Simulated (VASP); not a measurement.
A run of VASP 6.6.1:

INCAR

```
PREC     = Accurate       # precision mode
ENCUT    = 520            # plane-wave cutoff, eV
EDIFF    = 1E-7           # SCF threshold, eV
ISMEAR   = -1             # smearing method
SIGMA    = 0.05           # smearing width, eV
LREAL    = False          # projectors in reciprocal space
LASPH    = True           # aspherical terms in the spheres
NELM     = 100            # most SCF steps
ALGO     = Normal         # electronic algorithm
ISIF     = 2              # what is computed and relaxed
LWAVE    = False          # write WAVECAR
LCHARG   = True           # write CHGCAR
GGA      = PS             # functional
LELF     = True           # ELF
LVHAR    = True         
NBANDS   = 41             # bands
```

KPOINTS

```
regular mesh
0
Gamma
  4 4 4
```

The input POSCAR:

```
SrHfBr6
1.0
    6.9026752441      0.0633218113     -0.0610854783
    3.4005874300      5.9851525834      0.0993976506
    0.0080631992      3.8205787922      6.4327063485
Sr Hf Br
1 1 6
Direct
    0.4978758613      0.0016930949      0.4995435873
   -0.0021278496      0.0017182873     -0.0004708662
    0.0467247129      0.1703367747      0.2329828522
    0.9489079104      0.8332767502      0.7659539277
    0.2146777345      0.1848443267      0.7668579526
    0.7812072592      0.8185141144      0.2322878659
    0.3991073132      0.5509538760      0.2328586897
    0.5966497360      0.4524831230      0.7660680473
```

Potentials or basis: VASP PAW PBE potentials, release 64 (Sr_sv, Hf_pv, Br).

The run is started by

```sh
$ cat potpaw_PBE.64/Sr_sv/POTCAR potpaw_PBE.64/Hf_pv/POTCAR potpaw_PBE.64/Br/POTCAR > POTCAR
$ mpirun -np 1 vasp_std > vasp.out
```

Hardware: 1 thread of Intel Xeon 8481C, with other jobs on the host.

**Question.** Estimate the wall time of this run.

**Answer.** Wall time 9 min on 1 thread of Intel Xeon 8481C (shared host), peak memory 0.61 GiB. Counts: scf iterations 15, k points 36.
